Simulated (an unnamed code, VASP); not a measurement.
Two plane-wave programs on GaCuSe2

INCAR

```
PREC = Accurate ; ENCUT = 520
EDIFF = 1E-7 ; ISMEAR = -1
SIGMA = 0.05 ; LREAL = False
LASPH = True ; NELM = 60
ALGO = Normal ; ISIF = 2
LWAVE = False ; LCHARG = True
GGA = PE ; LELF = True
LVHAR = True ; NBANDS = 26
```

KPOINTS

```
regular mesh
0
Gamma
  7 7 5
```

The input POSCAR:

```
GaCuSe2
1.0
    3.7744160000      0.0000000000      0.0000000000
    0.0000000000      3.7744160000      0.0000000000
    0.0000000000      0.0000000000      5.2658910000
Se Ga Cu
2 1 1
Direct
    0.5079060000      0.5141220000      0.0052260000
    0.0029820000     -0.0037370000      0.4998610000
    0.5060810000      0.5042550000      0.5074520000
    0.0120000000     -0.0104450000      0.0102350000
```

Contents of input.yaml:

```yaml
crystal:
  lattice:
    - [3.774416, 0.0, 0.0]
    - [0.0, 3.774416, 0.0]
    - [0.0, 0.0, 5.265891]
  atoms:
    - { symbol: Se, position: [0.507906, 0.514122, 0.005226] }
    - { symbol: Se, position: [0.002982, -0.003737, 0.499861] }
    - { symbol: Ga, position: [0.506081, 0.504255, 0.507452] }
    - { symbol: Cu, position: [0.012, -0.010445, 0.010235] }
hamiltonian:
  xc: pbe
  pseudopotentials: { kind: paw }
kpoints:
  mp_grid: { grid: [7, 7, 5] }
scf:
  occupations: { method: fermi_dirac, width: 0.05 }
output:
  forces: true
  stress: true
  eigenvalues: true
```

Change from the starting cell: atoms moved at random, drawn with an rms of 0.05 Å.

Alike in both runs: task single point; functional PBE; k mesh 7 × 7 × 5; occupations fermi-dirac, width 0.05 eV; no spin polarisation.

|  | VASP | unnamed code |
| --- | --- | --- |
| version | VASP 6.6.1 | unnamed code |
| potentials or method | VASP PAW PBE potentials, release 64 (Se, Ga_d, Cu) | unnamed-code PAW |
| plane-wave cutoff (eV) | 520 | 420 |
| valence electrons in the cell | 36 | 64 |

VASP gave:

| Item | Value |
| --- | --- |
| gap on the k mesh at the Fermi level (eV) | none |
| pressure (GPa) | 0.5 |
| traceless stress, the component that is largest in VASP (GPa) | -0.44 |
| rms of the force components (eV/Å) | 0.082 |

Task: Estimate the unnamed code's values.

Result: gap on the k mesh at the Fermi level (eV): none; pressure (GPa): 0.3; traceless stress, the component that is largest in VASP (GPa): -0.48; rms of the force components (eV/Å): 0.080.

Atom by atom the forces differ by 0.002 eV/Å (rms over components). A gap of «none» marks a metal or a gap that the smearing closes. VASP's potentials hold 36 valence electrons a cell and the unnamed code's 64, so a difference there can come from the potentials and not from the codes.

Cost of the runs:

- unnamed code: 8.5 s of wall time on 2 threads of an Intel Xeon 6975P-C (Granite Rapids), started by `dft run input.yaml --threads 2 --pin off --max-ram 5120MiB --backend cpu --events-out ev --progress --plain --runs-dir out`.

Each run was timed once on a host shared with other jobs, which can slow it. A time includes anything else that the run computed. The unnamed code was a development build.
